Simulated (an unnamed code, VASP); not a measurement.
## Two plane-wave programs on SrHgN

```
CELL_PARAMETERS angstrom
5.26363 0.00000 0.00000
0.00000 5.26363 0.00000
0.00000 0.00000 4.29404
ATOMIC_POSITIONS crystal
Sr 0.50000 0.50000 0.00000
Hg 0.00000 0.00000 0.00000
N 0.50000 0.50000 0.50000
```

Change from the starting cell: species swapped into the TbCoC type (Pmmm, No. 47).

Alike in both runs: functional PBE; k mesh 10 × 10 × 10; occupations gaussian, width 0.1 eV; no spin polarisation.

The unnamed code relaxed the structure, and its values are those at the end. VASP's run is a single point on that final structure, the one shown.

|  | VASP | unnamed code |
| --- | --- | --- |
| version | VASP 6.6.1 | unnamed code |
| potentials or method | VASP PAW PBE potentials, release 64 (Sr_sv, Hg, N) | scalar-relativistic, plane waves, PAW |
| plane-wave cutoff (eV) | 520 | 420 |
| valence electrons in the cell | 27 | 35 |

|  | VASP | unnamed code | unnamed code less VASP |
| --- | --- | --- | --- |
| gap on the k mesh at the Fermi level (eV) | none | none | - |
| pressure (GPa) | 0.2 | 0.0 | -0.21 |

A gap of «none» marks a metal or a gap that the smearing closes. The functional is the same, so the differences come from potentials, cutoffs and numerics. VASP's potentials hold 27 valence electrons a cell and the unnamed code's 35, so a difference there can come from the potentials and not from the codes.

Neither program's run includes spin-orbit coupling.

Run times:

|  | unnamed code | VASP |
| --- | --- | --- |
| wall time | 166 s | not given |
| run on | 1 thread | 1 core |
| processor | Arm Neoverse V2 | virtual AMD Turin |
| launch command | `dft run input.yaml --threads 1 --pin off --max-ram 2560MiB --backend cpu --events-out ev --progress --plain --runs-dir out` | `mpirun -np 1 vasp_std > vasp.out` |

Each time is that of a single run on a host shared with other jobs, which can slow it. The unnamed code's time covers its whole relaxation, of 10 steps. The unnamed code was a development build.
